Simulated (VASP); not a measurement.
Wanted: the native input for a VASP 6.6.1 run.

* Task: single point
* Functional: PBE
* Dispersion: D3(BJ)
* Potentials or basis: VASP PAW PBE potentials, release 64 (Ga_d, P)
* Cutoff: 400 eV
* k mesh: 9 × 9 × 1
* Occupations: gaussian, width 0.05 eV
* Spin: no spin polarisation
* Dipole correction: yes
* Further INCAR settings: ALGO = Normal; EDIFF = 1e-06; NBANDS = 26; NELMDL = -8

The structure of GaP lies in POSCAR:

```
GaP
1.0
    3.8812078748      0.0000000000      0.0000000000
   -1.9406039374      3.3612246170      0.0000000000
    0.0000000000      0.0000000000     18.2936109799
Ga P
2 2
Direct
    0.3333333333      0.6666666667      0.2676784532
    1.3333333333     -0.3333333333      0.5714350760
    0.6666666667      0.3333333333      0.2459875202
    1.0000000000      0.0000000000      0.5497441430
```

This cell differs from its parent crystal: layers slid over each other.

The input as run:

INCAR

```
ALGO = Normal
DIPOL = 0.5 0.5 0.409
EDIFF = 1E-6
ENCUT = 400
GGA = PE
GGA_COMPAT = False
IDIPOL = 3
ISIF = 2
ISMEAR = 0
IVDW = 12
LASPH = True
LCHARG = False
LDIPOL = True
LREAL = False
LWAVE = False
NBANDS = 26
NELM = 120
NELMDL = -8
PREC = Accurate
SIGMA = 0.05
```

KPOINTS

```
k-points
0
Gamma
  9 9 1
```

Potentials or basis: VASP PAW PBE potentials, release 64 (Ga_d, P).

The run is started by

```bash
$ cat potpaw_PBE.64/Ga_d/POTCAR potpaw_PBE.64/P/POTCAR > POTCAR
$ mpirun -np 1 vasp_std > vasp.out
```

Results of the run:

The largest force is 0.035 eV/Å. The band gap on the k mesh is 0.98 eV (least direct gap 1.39 eV). The dispersion energy per atom is -0.146 eV.

Caveat: the cell differs from its parent crystal (layers slid over each other).

Wall time 84 s on 1 thread of Intel Xeon 8481C, on a shared host, peak memory 0.31 GiB.
